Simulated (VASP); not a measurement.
Here is a VASP 6.6.1 calculation.

INCAR

```
ALGO = Normal
EDIFF = 1E-6
ENCUT = 500
GGA = PE
GGA_COMPAT = False
ISIF = 2
ISMEAR = -1
LASPH = True
LCHARG = True
LELF = True
LREAL = False
LVHAR = True
LWAVE = False
NBANDS = 50
NELM = 120
PREC = Accurate
SIGMA = 0.05
```

KPOINTS

```
k-points
0
Gamma
  3 7 6
```

The input POSCAR:

```
GeSe
1.0
   10.5697341130      0.0000000000      0.0000000000
    0.0000000000      3.7420189353      0.0000000000
    0.0000000000      0.0000000000      4.2905871562
Se Ge
4 4
Direct
    0.1480000000      0.2500000000      0.5030000000
    0.6480000000      0.2500000000      0.9970000000
    0.3520000000      0.7500000000      0.0030000000
    0.8520000000      0.7500000000      0.4970000000
    0.8790000000      0.2500000000      0.1060000000
    0.3790000000      0.2500000000      0.3940000000
    0.6210000000      0.7500000000      0.6060000000
    0.1210000000      0.7500000000      0.8940000000
```

Potentials or basis: VASP PAW PBE potentials, release 64 (Se, Ge_d).

The run is started by

```console
$ cat potpaw_PBE.64/Se/POTCAR potpaw_PBE.64/Ge_d/POTCAR > POTCAR
$ mpirun -np 1 vasp_std > vasp.out
```

Estimate the largest force.

0.673 eV/Å.

Estimate the pressure.

8.0 GPa.

Predict the band gap on the k mesh.

0.48 eV (least direct gap 0.59 eV).

Stress tensor (GPa, compression positive):
```
8.82 0.00 0.00
0.00 8.08 0.00
0.00 0.00 6.97
```

Caveat: the cell stands under pressure. A k mesh can miss the band edges.

The PBE single point behind this (8 atoms in its input) took 5.4 min of wall time on one MPI rank of virtual AMD Turin. The host was shared with other jobs.
